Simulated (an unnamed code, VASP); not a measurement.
Two plane-wave programs on La3Ni6Sn5

Contents of INCAR:

```
ALGO = Normal ; EDIFF = 1E-6
ENCUT = 520 ; GGA = PE
ISIF = 2 ; ISMEAR = -1
KPAR = 2 ; LASPH = T
LCHARG = F ; LREAL = F
LWAVE = F ; NBANDS = 94
NELM = 80 ; PREC = Accurate
SIGMA = 0.1
```

Contents of KPOINTS:

```
k-points
0
Gamma
  6 6 6
```

File POSCAR:

```
La3Ni6Sn5
1.0
   -2.1945730000      4.9441990000      6.4489770000
    4.3891460000      0.0000000000      0.0000000000
    2.1945730000      4.9441990000     -6.4489770000
Sn Ni La
5 6 3
Direct
    0.6781200000      0.3306900000      0.0167400000
    0.9832600000      0.3306900000      0.3218800000
    0.3218800000      0.6693100000      0.9832600000
    0.0167400000      0.6693100000      0.6781200000
    0.5000000000      0.0000000000      0.5000000000
    0.6930300000      0.5000000000      0.6930300000
    0.3069700000      0.5000000000      0.3069700000
    0.4049200000      0.1217000000      0.1615200000
    0.8384800000      0.1217000000      0.5950800000
    0.5950800000      0.8783000000      0.8384800000
    0.1615200000      0.8783000000      0.4049200000
    0.3082100000      0.3082100000      0.6917900000
    0.6917900000      0.6917900000      0.3082100000
    0.0000000000      0.0000000000      0.0000000000
```

Input for the unnamed code:

```yaml
crystal:
  lattice:
    - [-2.194573, 4.944199, 6.448977]
    - [4.389146, 0.0, 0.0]
    - [2.194573, 4.944199, -6.448977]
  atoms:
    - { symbol: Sn, position: [0.67812, 0.33069, 0.01674] }
    - { symbol: Sn, position: [0.98326, 0.33069, 0.32188] }
    - { symbol: Sn, position: [0.32188, 0.66931, 0.98326] }
    - { symbol: Sn, position: [0.01674, 0.66931, 0.67812] }
    - { symbol: Ni, position: [0.69303, 0.5, 0.69303] }
    - { symbol: Ni, position: [0.30697, 0.5, 0.30697] }
    - { symbol: La, position: [0.30821, 0.30821, 0.69179] }
    - { symbol: La, position: [0.69179, 0.69179, 0.30821] }
    - { symbol: Sn, position: [0.5, 0.0, 0.5] }
    - { symbol: Ni, position: [0.40492, 0.1217, 0.16152] }
    - { symbol: Ni, position: [0.83848, 0.1217, 0.59508] }
    - { symbol: Ni, position: [0.59508, 0.8783, 0.83848] }
    - { symbol: Ni, position: [0.16152, 0.8783, 0.40492] }
    - { symbol: La, position: [0.0, 0.0, 0.0] }
  symmetry: { tolerance: 0.0003 }
kpoints:
  mp_grid: { grid: [6, 6, 6], shift: [0, 0, 0] }
  band_path:
    path:
      - [0.0, 0.0, 0.0]
      - [0.5, 0.0, -0.5]
      - [0.27895066, 0.44209869, -0.27895066]
      - [-0.27895066, 0.55790131, 0.27895066]
      - [0.0, 0.0, 0.0]
      - [0.39694345, 0.0, 0.39694345]
      - [0.60305655, 0.0, -0.39694345]
      - [0.5, 0.0, -0.5]
      - [0.0, 0.0, 0.0]
      - [0.0, 0.5, 0.0]
      - [0.25, 0.5, 0.25]
    npoints: 7
magnetization:
  spin_polarized: false
scf:
  occupations: { method: fermi_dirac }
  lower_state_search: "off"
  max_iter: 200
hamiltonian:
  pseudopotentials: { kind: paw }
  xc: pbe
basis:
  ecutwfc: 420
  fft_grid_basis: typed
output:
  forces: true
  stress: true
  eigenvalues: true
  populations: true
  elf: true
  write_potential: true
  volumetric_format: npy
  dos:
    e_range: [-12, 8]
    de: 0.05
    projected: { site_lists: { La: [La], Ni: [Ni], Sn: [Sn] } }
  write_density: true
checkpoint:
  read: saved_state
```

Alike in both runs: task single point; functional PBE; k mesh 6 × 6 × 6; no spin polarisation.

|  | VASP | unnamed code |
| --- | --- | --- |
| version | VASP 6.6.1 | unnamed code |
| potentials or method | VASP PAW PBE potentials, release 64 (Sn_d, Ni, La) | PAW plane waves |
| plane-wave cutoff (eV) | 520 | 420 |
| occupations | fermi-dirac, width 0.1 eV | fermi-dirac |
| valence electrons in the cell | 163 | 211 |

|  | VASP | unnamed code | unnamed code less VASP |
| --- | --- | --- | --- |
| pressure (GPa) | 0.2 | 0.2 | +0.04 |
| rms of the force components (eV/Å) | 0.349 | 0.353 | +0.0039 |

VASP's potentials hold 163 valence electrons a cell and the unnamed code's 211, so a difference there can come from the potentials and not from the codes.

Neither program's run includes spin-orbit coupling.

Run times:

|  | unnamed code | VASP |
| --- | --- | --- |
| wall time | 235 s | not given |
| run on | 1 thread | 2 cores (one MPI rank each) |
| processor | Arm Neoverse V2 | Intel Xeon Platinum 8488C (Sapphire Rapids) |
| launch command | `dft run input.yaml --threads 1 --pin off --max-ram 2560MiB --backend cpu --events-out ev --progress --plain --runs-dir out` | `mpirun -np 2 vasp_std > vasp.out` |

Each time is that of a single run on a shared host, so it is rough. A run may also have computed things that aren't shown. The unnamed code was a development build.
